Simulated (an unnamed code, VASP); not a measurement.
## Two plane-wave programs on NaCdCl3

File INCAR:

```
  PREC = Accurate
  ENCUT = 520
  EDIFF = 1E-7
  ISMEAR = -1
  SIGMA = 0.02
  LREAL = F
  LASPH = T
  NELM = 100
  ALGO = Normal
  ISIF = 2
  LWAVE = F
  LCHARG = F
  GGA = PE
  NBANDS = 28
```

The input KPOINTS:

```
regular mesh
0
Gamma
  6 6 6
```

The input POSCAR:

```
NaCdCl3
1.0
    5.2706511437      0.0000000000      0.0000000000
    0.0000000000      5.2706511437      0.0000000000
    0.0000000000      0.0000000000      5.2706511437
Na Cd Cl
1 1 3
Direct
    0.0000000000      0.0000000000      0.0000000000
    0.5000000000      0.5000000000      0.5000000000
    0.5000000000      0.5000000000      0.0000000000
    0.5000000000      0.0000000000      0.5000000000
    0.0000000000      0.5000000000      0.5000000000
```

Input for the unnamed code:

```yaml
crystal:
  lattice:
    - [5.2706511437, 0.0, 0.0]
    - [0.0, 5.2706511437, 0.0]
    - [0.0, 0.0, 5.2706511437]
  atoms:
    - { symbol: Na, position: [0.0, 0.0, 0.0] }
    - { symbol: Cd, position: [0.5, 0.5, 0.5] }
    - { symbol: Cl, position: [0.5, 0.5, 0.0] }
    - { symbol: Cl, position: [0.5, 0.0, 0.5] }
    - { symbol: Cl, position: [0.0, 0.5, 0.5] }
kpoints:
  mp_grid: { grid: [6, 6, 6] }
  band_path:
    path: [[0.0, 0.0, 0.0], [0.0, 0.5, 0.0], [0.5, 0.5, 0.0], [0.5, 0.5, 0.5]]
    npoints: 1
hamiltonian:
  xc: pbe
scf:
  occupations: { method: fermi_dirac, width: 0.02 }
  n_extra_bands: 5
output:
  forces: true
  stress: true
  eigenvalues: true
  write_density: true
  write_potential: true
  elf: true
  volumetric_format: npy
```

Change from the starting cell: hydrostatic strain +2.0%.

Alike in both runs: task single point; functional PBE; k mesh 6 × 6 × 6; occupations fermi-dirac, width 0.02 eV; no spin polarisation.

|  | VASP | unnamed code |
| --- | --- | --- |
| version | VASP 6.6.1 | unnamed code |
| potentials or method | VASP PAW PBE potentials, release 64 (Na_pv, Cd, Cl) | plane waves, PAW |
| plane-wave cutoff (eV) | 520 | 420 |
| valence electrons in the cell | 40 | 50 |

The unnamed code gave:

| Item | Value |
| --- | --- |
| gap on the k mesh at the Fermi level (eV) | 1.79 |
| pressure (GPa) | -0.9 |

**Question.** Which values does VASP return?

**Answer.** gap on the k mesh at the Fermi level (eV): 1.78; pressure (GPa): -0.8.

The functional is the same, so the differences come from potentials, cutoffs and numerics. VASP's potentials hold 40 valence electrons a cell and the unnamed code's 50, so a difference there can come from the potentials and not from the codes.

Time and hardware:

|  | unnamed code | VASP |
| --- | --- | --- |
| wall time | 3.2 s | not given |
| run on | 2 threads | 1 core |
| processor | not recorded | AMD EPYC 9R45 (Zen 5) |
| launch command | `dft run input.yaml --threads 2 --pin off --max-ram 2211MiB --backend cpu --events-out ev --progress --plain --runs-dir out` | `mpirun -np 1 vasp_std > vasp.out` |

Each run was timed once on a host shared with other jobs, which can slow it. A time includes anything else that the run computed. The unnamed code was a development build.
